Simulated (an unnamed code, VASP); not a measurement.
**Na2TlHgF6: VASP beside the unnamed code**

```xyz
10
Lattice="0.0000 4.8314 4.5550 4.8314 0.0000 4.5550 4.8314 4.8314 0.0000" Properties=species:S:1:pos:R:3 pbc="T T T"
Na    7.2470    7.2470    6.8266
Na    2.4157    2.4157    2.2715
Tl    0.0000    0.0000    0.0381
Hg    4.8314    4.8314    4.6961
F     2.3965    4.8314    4.5002
F     4.8314    4.8314    2.2887
F     7.2662    4.8314    4.5002
F     4.8314    2.3965    4.5002
F     4.8314    7.2662    4.5002
F     4.8314    4.8314    6.8732
```

Alike in both runs: task single point; functional PBE; k mesh 6 × 6 × 6; occupations gaussian, width 0.1 eV; no spin polarisation.

```csv
,VASP,unnamed code
version,VASP 6.6.1,unnamed code
potentials or method,"VASP PAW PBE potentials, release 64 (Na_pv, Tl_d, Hg, F)","scalar-relativistic, plane waves, PAW"
plane-wave cutoff (eV),520,420
valence electrons in the cell,81,93
```

|  | VASP | unnamed code | unnamed code less VASP |
| --- | --- | --- | --- |
| gap on the k mesh at the Fermi level (eV) | none | none | - |
| pressure (GPa) | -2.9 | -2.9 | +0.03 |
| traceless stress, the component that is largest in VASP (GPa) | 2.16 | 2.06 | -0.100 |
| rms of the force components (eV/Å) | 0.251 | 0.238 | -0.0131 |

Atom by atom the forces differ by 0.023 eV/Å (rms over components). A gap of «none» marks a metal or a gap that the smearing closes. VASP's potentials hold 81 valence electrons a cell and the unnamed code's 93, so a difference there can come from the potentials and not from the codes.

Neither program's run includes spin-orbit coupling.

Time and hardware:

|  | VASP | unnamed code |
| --- | --- | --- |
| wall time | not given | 21 s |
| run on | 1 core | 2 threads |
| processor | AMD EPYC 9R45 (Zen 5) | not recorded |
| launch command | `mpirun -np 1 vasp_std > vasp.out` | `dft run input.yaml --threads 2 --pin off --max-ram 2662MiB --backend cpu --events-out ev --progress --plain --runs-dir out` |

Each run was timed once on a host shared with other jobs, which can slow it. A time includes anything else that the run computed. The unnamed code was a development build. These times show the scale of the cost.
